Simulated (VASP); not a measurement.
The system is CsTa.

```xyz
2
Lattice="3.6746 0.0000 0.0000 0.0000 3.6746 0.0000 0.0000 0.0000 4.8163" Properties=species:S:1:pos:R:3 pbc="T T T"
Cs    1.8373    1.8373    2.4082
Ta    0.0000    0.0000    0.0000
```

```yaml
Program: VASP 6.6.1
Task: relaxation of cell and atoms
Functional: PBE
Potentials_or_basis: VASP PAW PBE potentials, release 64 (Cs_sv, Ta_pv)
Cutoff: 600 eV
k_mesh: 16 × 16 × 12
Occupations: gaussian, width 0.1 eV
Spin: no spin polarisation
```

At the start: pressure -2.1 GPa; volume 32.52 Å³/atom.

Task: Where does the relaxation end?

Result: Over 14 steps the energy falls by 571.5 meV/atom and the volume is 31.64 Å³/atom (-2.7 %); space group P4/mmm (No. 123, to 0.1 Å) before and after.

Step by step:
```
step  energy change (eV)  largest force (eV/Å)  pressure (GPa)  volume (Å³)
   1              0.0000                0.0000           -2.10        65.03
   2             -0.3136                0.0000           -1.01        60.93
   3             -0.7520                0.0000            9.11        50.65
   4             -0.7705                0.0000            5.41        52.68
   5             -0.7720                0.0000            7.21        51.60
   6             -0.8988                0.0000            7.40        52.74
   7             -0.9406                0.0000            8.63        54.09
   8             -1.1183                0.0000            2.56        60.02
   9             -1.1405                0.0000           -0.46        64.43
  10             -1.1421                0.0000            0.09        63.52
  11             -1.1420                0.0000            0.22        63.32
  12             -1.1426                0.0000            0.18        63.23
  13             -1.1429                0.0000            0.14        63.10
  14             -1.1430                0.0000            0.03        63.27
```

Final structure:
```
Cs Ta
1.0
     3.09065    0.00000    0.00000
     0.00000    3.09065    0.00000
     0.00000    0.00000    6.62380
Cs Ta
1 1
Direct
  0.50000 0.50000 0.50000
  0.00000 0.00000 0.00000
```

Caveat: a cell axis changed by over 15 % at a fixed basis, so the end point is rough.

The PBE cell relaxation behind this (2 atoms in its input) took 44 min of wall time on one MPI rank of virtual AMD Turin. The command was `mpirun -np 1 vasp_std > vasp.out`. The host was shared with other jobs.
